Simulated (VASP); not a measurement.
# C (P4_2/mmc) in VASP: notebook

C is run at these levels: PBE; tasks: single point.

All numbers are computed with VASP 6.6.1; they aren't measurements. Logs are shortened: lines on timing, memory, paths and dates and some standing lists are left out, and cuts for length are marked.

## (1) The cell of the first run

Symmetry: P4_2/mmc, No. 131, tetragonal system. Conventional cell: a = 2.445 Å, b = 2.445 Å, c = 4.159 Å, α = 90.00°, β = 90.00°, γ = 90.00°. Within 2.1 Å of C (site symmetry mmm) lie 4 C at 1.60 Å. Within 2.1 Å of C (site symmetry -4m2) lie 6 C at 1.60 to 2.08 Å.

## (2) Single point, PBE

The input, INCAR:

```
SYSTEM = C
PREC = Accurate
ENCUT = 600
EDIFF = 1E-6
ISMEAR = 0
SIGMA = 0.1
LREAL = .False.
LASPH = .True.
NELM = 120
ALGO = Normal
ISIF = 2
LWAVE = .False.
LCHARG = .False.
GGA = PE
NBANDS = 16
GGA_COMPAT = .False.
```

The input, KPOINTS:

```
regular mesh
0
Gamma
  18 18 12
  0 0 0
```

The input, POSCAR:

```
C
1.0
    2.4446155597      0.0000000000      0.0000000000
    0.0000000000      2.4446155597      0.0000000000
    0.0000000000      0.0000000000      4.1593392096
C
4
Direct
    0.0000000000      0.5000000000      0.0000000000
    0.5000000000      0.0000000000      0.5000000000
    0.0000000000      0.0000000000      0.2500000000
    0.0000000000      0.0000000000      0.7500000000
```

Potentials or basis: VASP PAW PBE potentials, release 64 (C).

On the command line:

```
$ cat potpaw_PBE.64/C/POTCAR > POTCAR
$ mpirun -np 1 vasp_std > vasp.out
```

OUTCAR:

```text
SYSTEM = C
   PREC = Accurate
   ENCUT = 600
   EDIFF = 1E-6
   ISMEAR = 0
   LREAL = .False.
   LASPH = .True.
   NELM = 120
   ISIF = 2
   GGA = PE

 ion  position               nearest neighbor table
   1  0.000  0.500  0.000-   3 1.60   4 1.60   3 1.60   4 1.60
   2  0.500  0.000  0.500-   3 1.60   4 1.60   3 1.60   4 1.60
   3  0.000  0.000  0.250-   1 1.60   2 1.60   1 1.60   2 1.60
   4  0.000  0.000  0.750-   1 1.60   2 1.60   1 1.60   2 1.60

  LATTYP: Found a simple tetragonal cell.
 ALAT       =     2.4446155597
 C/A-ratio  =     1.7014287556

  Lattice vectors:

 A1 = (   2.4446155597,   0.0000000000,   0.0000000000)
 A2 = (   0.0000000000,   2.4446155597,   0.0000000000)
 A3 = (   0.0000000000,   0.0000000000,   4.1593392096)

Analysis of symmetry for initial positions (statically):
=====================================================================
 Subroutine PRICEL returns:
 Original cell was already a primitive cell.

 Routine SETGRP: Setting up the symmetry group for a
 simple tetragonal supercell.

 Subroutine GETGRP returns: Found 16 space group operations
 (whereof  8 operations were pure point group operations)
 out of a pool of 16 trial point group operations.

The static configuration has the point symmetry D_2h.
 The point group associated with its full space group is D_4h.

Analysis of symmetry for dynamics (positions and initial velocities):
=====================================================================
 Subroutine PRICEL returns:
 Original cell was already a primitive cell.

 Routine SETGRP: Setting up the symmetry group for a
 simple tetragonal supercell.

 Subroutine GETGRP returns: Found 16 space group operations
 (whereof  8 operations were pure point group operations)
 out of a pool of 16 trial point group operations.

The dynamic configuration has the point symmetry D_2h.
 The point group associated with its full space group is D_4h.

 Subroutine INISYM returns: Found 16 space group operations
 (whereof  8 operations are pure point group operations),
 and found     1 'primitive' translations

----------------------------------------------------------------------------------------

                                     Primitive cell

  volume of cell :      24.8568

  direct lattice vectors                    reciprocal lattice vectors
     2.444615560  0.000000000  0.000000000     0.409062274  0.000000000  0.000000000
     0.000000000  2.444615560  0.000000000     0.000000000  0.409062274  0.000000000
     0.000000000  0.000000000  4.159339210     0.000000000  0.000000000  0.240422805

  length of vectors
     2.444615560  2.444615560  4.159339210     0.409062274  0.409062274  0.240422805

  position of ions in fractional coordinates (direct lattice)
     0.000000000  0.500000000  0.000000000
     0.500000000  0.000000000  0.500000000
     0.000000000  0.000000000  0.250000000
     0.000000000  0.000000000  0.750000000

  ion indices of the primitive-cell ions
   primitive index   ion index
                 1           1
                 2           2
                 3           3
                 4           4

----------------------------------------------------------------------------------------

 KPOINTS: regular mesh

Automatic generation of k-mesh.
 Grid dimensions read from file:
 generate k-points for:   18   18   12

 Generating k-lattice:

  Cartesian coordinates                     Fractional coordinates (reciprocal lattice)
     0.022725682  0.000000000  0.000000000     0.055555556  0.000000000  0.000000000
     0.000000000  0.022725682  0.000000000     0.000000000  0.055555556  0.000000000
     0.000000000  0.000000000  0.020035234     0.000000000  0.000000000  0.083333333

  Length of vectors
     0.022725682  0.022725682  0.020035234

  Shift w.r.t. Gamma in fractional coordinates (k-lattice)
     0.000000000  0.000000000  0.000000000

 Subroutine IBZKPT returns following result:
 ===========================================

 Found    385 irreducible k-points:

 Following reciprocal coordinates:
            Coordinates               Weight
  0.000000  0.000000  0.000000      1.000000
  0.055556  0.000000  0.000000      4.000000
  0.111111  0.000000  0.000000      4.000000
  0.166667  0.000000  0.000000      4.000000
  0.222222  0.000000  0.000000      4.000000
  0.277778  0.000000  0.000000      4.000000
[... 16 lines left out ...]
  0.277778  0.111111  0.000000      8.000000
  0.333333  0.111111  0.000000      8.000000
 [... further k-points ...]
   k-points           NKPTS =    385   k-points in BZ     NKDIM =    385   number of bands    NBANDS=     16
   number of dos      NEDOS =    301   number of ions     NIONS =      4
   total plane-waves  NPLWV =  14400
   dimension x,y,z NGX =    20 NGY =   20 NGZ =   36
   dimension x,y,z NGXF=    40 NGYF=   40 NGZF=   72
   ions per type =               4
   NGX,Y,Z   is equivalent  to a cutoff of  13.60, 13.60, 14.39 a.u.
   NGXF,Y,Z  is equivalent  to a cutoff of  27.20, 27.20, 28.78 a.u.
 SYSTEM =  C
   PREC   = accura    normal or accurate (medium, high low for compatibility)
   ISTART =      0    job   : 0-new  1-cont  2-samecut
   ICHARG =      2    charge: 1-file 2-atom 10-const
   ISPIN  =      1    spin polarized calculation?
   LNONCOLLINEAR =      F non collinear calculations
   LSORBIT =      F    spin-orbit coupling
   LASPH  =      T    aspherical Exc in radial PAW
   ENCUT  =  600.0 eV  44.10 Ry    6.64 a.u.   4.88  4.88  8.31*2*pi/ulx,y,z
   NELM   =    120;   NELMIN=  2; NELMDL= -5     # of ELM steps
   EDIFF  = 0.1E-05   stopping-criterion for ELM
   LREAL  =      F    real-space projection
   EDIFFG = 0.1E-04   stopping-criterion for IOM
   NSW    =      0    number of steps for IOM
   IBRION =     -1    ionic relax: 0-MD 1-quasi-New 2-CG
   NFREE  =      0    steps in history (QN), initial steepest desc. (CG)
   ISIF   =      2    stress and relaxation
   ISYM   =      2    0-nonsym 1-usesym 2-fastsym
   POTIM  = 0.5000    time-step for ionic-motion
   TEBEG  =    0.0;   TEEND  =   0.0 temperature during run
   PSTRESS=    0.0 pullay stress
   NELECT =      16.0000    total number of electrons
   NUPDOWN=      -1.0000    fix difference up-down
   EMIN   =  10.00;   EMAX   =-10.00  energy-range for DOS
   EFERMI =   0.00;   METHOD = LEGACY
   ISMEAR =     0;   SIGMA  =   0.10  broadening in eV -4-tet -1-fermi 0-gaus
   EFERMI_NEDOS =   21; number of points for ismear=-14 and -15
   IALGO  =     38    algorithm
   IMIX   =      4    mixing-type and parameters
     AMIX     =   0.40;   BMIX     =  1.00
     AMIX_MAG =   1.60;   BMIX_MAG =  1.00
  volume/ion in A,a.u.               =       6.21        41.94
  Fermi-wavevector in a.u.,A,eV,Ry     =   1.413513  2.671151 27.184681  1.998018
  Thomas-Fermi vector in A             =   2.535150
   LORBIT       =      0    0 simple, 1 ext, 2 COOP (PROOUT), +10 PAW based schemes
   GGA     = PE    functional components
   LHFCALC =     F    Hartree Fock is set to
   AEXX    =    0.0000 exact exchange contribution
   IVDW    =     0    specifies the selected vdW correction
   LEPSILON=     F    determine dielectric tensor
   LRPA    =     F    only Hartree local field effects (RPA)
 non-spin polarized calculation
 Gauss-broadening in eV      SIGMA  =   0.10
  energy-cutoff  :      600.00
  volume of cell :       24.86
 maximum number of plane-waves:       852
 NGX is ok and might be reduce to    20
   NGX =  9   NGY =  9   NGZ = 17

 number of electron      16.0000001 magnetization

 Free energy of the ion-electron system (eV)
  ---------------------------------------------------
  ext. energy  EPLUGINS =         0.00000000
  ---------------------------------------------------
  free energy    TOTEN  =       -28.60459081 eV

  energy without entropy =      -28.59979185  energy(sigma->0) =      -28.60219133

 E-fermi :   9.1491     XC(G=0): -12.9641

 val. band max:        9.1454603648   @ k =   0.3333   0.3333   0.3333
 cond. band min:       9.1631632482   @ k =   0.2778   0.2778   0.1667
 fundamental gap:      0.0177028834
 Fermi energy:         9.1491417945

 k-point     1 :       0.0000    0.0000    0.0000
  band No.  band energies     occupation
      1     -12.3180      2.00000
      2      -6.0607      2.00000
      3      -5.3054      2.00000
      4       3.8561      2.00000
      5       3.8561      2.00000
      6       7.0664      2.00000
[... 8 lines left out ...]
     15      21.9973      0.00000
     16      22.2225      0.00000

 k-point     2 :       0.0556    0.0000    0.0000
  band No.  band energies     occupation
      1     -12.2609      2.00000
      2      -6.0176      2.00000
      3      -5.2487      2.00000
      4       3.5007      2.00000
      5       3.8917      2.00000
      6       6.9439      2.00000
[... 8 lines left out ...]
     15      22.0737      0.00000
     16      22.2077      0.00000

 k-point     3 :       0.1111    0.0000    0.0000
  band No.  band energies     occupation
      1     -12.0904      2.00000
      2      -5.8906      2.00000
      3      -5.0791      2.00000
      4       2.5799      2.00000
      5       3.9959      2.00000
      6       6.5521      2.00000
[... 8 lines left out ...]
     15      21.8972      0.00000
     16      22.2814      0.00000

 k-point     4 :       0.1667    0.0000    0.0000
  band No.  band energies     occupation
      1     -11.8093      2.00000
      2      -5.6882      2.00000
      3      -4.7984      2.00000
      4       1.3584      2.00000
      5       4.1608      2.00000
      6       5.8699      2.00000
[... 8 lines left out ...]
     15      21.4198      0.00000
     16      22.5315      0.00000
[... 324 lines left out ...]
 k-point    22 :       0.2222    0.1111    0.0000
  band No.  band energies     occupation
      1     -11.1986      2.00000
      2      -5.2640      2.00000
      3      -4.1881      2.00000
      4       0.2073      2.00000
      5       3.1519      2.00000
      6       4.8986      2.00000
[... 8 lines left out ...]
     15      21.3998      0.00000
     16      22.7568      0.00000

 k-point    23 :       0.2778    0.1111    0.0000
  band No.  band energies     occupation
      1     -10.7194      2.00000
      2      -4.9802      2.00000
      3      -3.6999      2.00000
      4      -1.0787      2.00000
      5       3.4221      2.00000
      6       3.9401      2.00000
[... 8 lines left out ...]
     15      21.7613      0.00000
     16      22.6249      0.00000

 k-point    24 :       0.3333    0.1111    0.0000
  band No.  band energies     occupation
      1     -10.1667      2.00000
      2      -4.7434      2.00000
      3      -3.1216      2.00000
      4      -2.2171      2.00000
      5       2.9126      2.00000
      6       3.6972      2.00000
[... 8 lines left out ...]
     15      22.2022      0.00000
     16      22.2968      0.00000

 [... further k-points ...]

------------------------ aborting loop because EDIFF is reached ----------------------------------------

  FORCE on cell =-STRESS in cart. coord.  units (eV):
  Direction    XX          YY          ZZ          XY          YZ          ZX
  --------------------------------------------------------------------------------------
  -------------------------------------------------------------------------------------
  Total       -0.0098446     -0.0098446     -0.0258398      0.0000000      0.0000000      0.0000000
  in kB       -0.6345455     -0.6345455     -1.6655384      0.0000000      0.0000000      0.0000000
  external PRESSURE =      -0.9782098 kB  Pullay stress =       0.0000000 kB

 VOLUME and BASIS-vectors are now :
 -----------------------------------------------------------------------------
  energy-cutoff  :      600.00
  volume of cell :       24.86
      direct lattice vectors                 reciprocal lattice vectors
     2.444615560  0.000000000  0.000000000     0.409062274  0.000000000  0.000000000
     0.000000000  2.444615560  0.000000000     0.000000000  0.409062274  0.000000000
     0.000000000  0.000000000  4.159339210     0.000000000  0.000000000  0.240422805

 POSITION                                       TOTAL-FORCE (eV/Angst)
 -----------------------------------------------------------------------------------
      0.00000      1.22231      0.00000         0.000000      0.000000      0.000000
      1.22231      0.00000      2.07967         0.000000      0.000000      0.000000
      0.00000      0.00000      1.03983        -0.000000      0.000000     -0.000000
      0.00000      0.00000      3.11950         0.000000     -0.000000      0.000000
 -----------------------------------------------------------------------------------
    total drift:                               -0.000000      0.000000      0.000000

  FREE ENERGIE OF THE ION-ELECTRON SYSTEM (eV)
  ---------------------------------------------------
  free  energy   TOTEN  =       -28.6045908129 eV

  energy  without entropy=      -28.5997918515  energy(sigma->0) =      -28.60219133
```

It took 2 min on 1 thread of Intel Xeon 8481C, shared host; peak memory 0.24 GiB.

Results:

```
Free energy            : -28.6046 eV
Pressure               : -0.1 GPa
Band gap on the k mesh : zero (bands 8 and 9 overlap by 4.89 eV)
```

Stress tensor (GPa, compression positive):
```
-0.06  0.00  0.00
 0.00 -0.06  0.00
 0.00  0.00 -0.17
```

Levels at points of the mesh, in eV from the Fermi level:
| k point | band 4 | band 5 | band 6 | band 7 | band 8 | band 9 | band 10 | band 11 | band 12 | band 13 |
| --- | --- | --- | --- | --- | --- | --- | --- | --- | --- | --- |
| (0.00, 0.00, 0.00) | -5.29 | -5.29 | -2.08 | 1.90 | 1.90 | 2.35 | 2.35 | 4.81 | 5.37 | 9.65 |
| (0.50, 0.00, 0.00) | -10.90 | -8.63 | -5.13 | -3.89 | 2.32 | 2.84 | 3.18 | 7.91 | 8.02 | 9.60 |
| (0.50, 0.50, 0.00) | -10.95 | -7.24 | -7.24 | -5.88 | -5.29 | -1.07 | 2.48 | 2.48 | 5.11 | 9.19 |
| (0.00, 0.00, 0.50) | -7.40 | -4.43 | -4.43 | -1.92 | -1.92 | 5.45 | 5.45 | 7.40 | 7.40 | 8.88 |
| (0.50, 0.00, 0.50) | -11.24 | -6.07 | -3.58 | -1.91 | -1.34 | 1.55 | 3.23 | 5.06 | 8.09 | 11.62 |
| (0.50, 0.50, 0.50) | -11.73 | -8.33 | -8.33 | -3.66 | -3.66 | -0.60 | -0.60 | 7.27 | 7.27 | 7.43 |

(Continued in part 2 of 2.)

The gap in the log of VASP goes by the Fermi energy; the results here count the filled bands.